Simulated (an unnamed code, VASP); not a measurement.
**Two plane-wave programs on ZnO**

The input INCAR:

```
SYSTEM = ZnO
PREC     = Accurate       ! precision mode
ENCUT    = 520            ! plane-wave cutoff, eV
EDIFF    = 1E-7           ! SCF threshold, eV
ISMEAR   = 0              ! smearing method
SIGMA    = 0.02           ! smearing width, eV
LREAL    = .FALSE.        ! projectors in reciprocal space
LASPH    = .TRUE.         ! aspherical terms in the spheres
NELM     = 100            ! most SCF steps
ALGO     = Normal         ! electronic algorithm
ISIF     = 2              ! what is computed and relaxed
LWAVE    = .FALSE.        ! write WAVECAR
LCHARG   = .FALSE.        ! write CHGCAR
GGA      = PE             ! functional
NBANDS   = 46             ! bands
```

File KPOINTS:

```
regular mesh
0
G
  1 1 1
  0 0 0
```

The input POSCAR:

```
ZnO
1.0
    5.5539546584     -0.0503760360      0.0235822991
   -0.0503760360      5.5467280848      0.0265082227
    0.0139281413      0.0156562458      3.2233220933
Zn O
4 4
Direct
    0.1733351307      0.1899589949      0.5041649851
    0.8086977962      0.8148778227      0.5152137959
    0.7029577823      0.3202943207     -0.0051786393
    0.3209361304      0.6690044796      0.0256401343
    0.8133852284      0.1758602060      0.4796137894
    0.2091628896      0.8178268878      0.4975737415
    0.6754096999      0.6901926661     -0.0273025093
    0.3115893208      0.2971266851     -0.0065755443
```

Input for the unnamed code:

```yaml
crystal:
  lattice:
    - [5.5539546584, -0.050376036, 0.0235822991]
    - [-0.050376036, 5.5467280848, 0.0265082227]
    - [0.0139281413, 0.0156562458, 3.2233220933]
  atoms:
    - { symbol: Zn, position: [0.1733351307, 0.1899589949, 0.5041649851] }
    - { symbol: Zn, position: [0.8086977962, 0.8148778227, 0.5152137959] }
    - { symbol: Zn, position: [0.7029577823, 0.3202943207, -0.0051786393] }
    - { symbol: Zn, position: [0.3209361304, 0.6690044796, 0.0256401343] }
    - { symbol: O, position: [0.8133852284, 0.175860206, 0.4796137894] }
    - { symbol: O, position: [0.2091628896, 0.8178268878, 0.4975737415] }
    - { symbol: O, position: [0.6754096999, 0.6901926661, -0.0273025093] }
    - { symbol: O, position: [0.3115893208, 0.2971266851, -0.0065755443] }
basis:
  ecutwfc: 420
kpoints:
  mp_grid: { grid: [1, 1, 1] }
hamiltonian:
  xc: pbe
scf:
  occupations: { method: gaussian, width: 0.02 }
output:
  forces: true
  stress: true
  eigenvalues: true
```

Change from the starting cell: kmesh displaced: [1, 1, 1] Gamma-centred.

Alike in both runs: task single point; functional PBE; k mesh 1 × 1 × 1; occupations gaussian, width 0.02 eV; no spin polarisation.

|  | VASP | unnamed code |
| --- | --- | --- |
| version | VASP 6.6.1 | unnamed code |
| potentials or method | VASP PAW PBE potentials, release 64 (Zn, O), cutoff 520 eV | scalar-relativistic, plane waves, PAW |
| valence electrons in the cell | 72 | 72 |

|  | VASP | unnamed code | unnamed code less VASP |
| --- | --- | --- | --- |
| gap on the k mesh at the Fermi level (eV) | 0.33 | 0.34 | +0.013 |
| least direct gap on the mesh (eV) | 0.33 | 0.34 | +0.013 |
| pressure (GPa) | 16.7 | 15.6 | -1.12 |
| traceless stress, the component that is largest in VASP (GPa) | 16.59 | 16.04 | -0.546 |
| rms of the force components (eV/Å) | 1.522 | 1.503 | -0.0195 |

Atom by atom the forces differ by 0.031 eV/Å (rms over components). The functional is the same, so the differences come from potentials, cutoffs and numerics.

The k mesh is coarse, so the values compare programs but aren't converged.

How long it took:

|  | unnamed code | VASP |
| --- | --- | --- |
| wall time | 1.6 s | not given |
| run on | 2 threads | 1 core |
| processor | Intel Xeon at 2.7 GHz | AMD EPYC 7R43 (Zen 3) |
| launch command | `dft run input.yaml --threads 2 --pin off --max-ram 5120MiB --backend cpu --events-out ev --progress --plain --runs-dir out` | `mpirun -np 1 vasp_gam > vasp.out` |

Each time is that of a single run on a shared host, so it is rough. A time includes anything else that the run computed. The unnamed code was a development build.
